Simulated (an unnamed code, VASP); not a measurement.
# Sc6As: VASP beside the unnamed code

```
Sc As
1.0
     5.98136    0.00000    0.00000
    -2.99068    5.18001    0.00000
     0.00000    0.00000    4.86792
Sc As
6 1
Direct
  0.78071 0.21929 0.50000
  0.78071 0.56143 0.50000
  0.43857 0.21929 0.50000
  0.21929 0.78071 0.50000
  0.21929 0.43857 0.50000
  0.56143 0.78071 0.50000
  0.00000 0.00000 0.00000
```

Alike in both runs: task relaxation of cell and atoms; functional PBE; k mesh 3 × 3 × 4; occupations gaussian, width 0.2 eV; no spin polarisation.

```csv
,VASP,unnamed code
version,VASP 6.6.1,unnamed code
potentials or method,"VASP PAW PBE potentials, release 64 (Sc_sv, As)","scalar-relativistic, plane waves, PAW"
plane-wave cutoff (eV),600,420
valence electrons in the cell,71,81
```

The unnamed code gave:

| Property | Result |
| --- | --- |
| gap on the k mesh at the Fermi level, each at its own relaxed structure (eV) | none |
| relaxed volume (Å³/atom) | 22.75 |
| relaxed length of the cell vector where the two differ most in proportion (Å) | 2.941 |

Problem. Estimate VASP's values.

Solution. gap on the k mesh at the Fermi level, each at its own relaxed structure (eV): none; relaxed volume (Å³/atom): 22.71; relaxed length of the cell vector where the two differ most in proportion (Å): 2.947.

A gap of «none» marks a metal or a gap that the smearing closes. VASP's potentials hold 71 valence electrons a cell and the unnamed code's 81, so a difference there can come from the potentials and not from the codes.

The k mesh is coarse, so the values compare programs but aren't converged.

Time and hardware:

- unnamed code: 112 s of wall time on 1 thread of an Intel Xeon at 2.7 GHz, started by `dft run input.yaml --threads 1 --pin off --max-ram 2560MiB --backend cpu --events-out ev --progress --plain --runs-dir out`.

Each time is that of a single run on a host shared with other jobs, which can slow it. The unnamed code's time covers its whole relaxation, of 16 steps. The unnamed code was a development build.
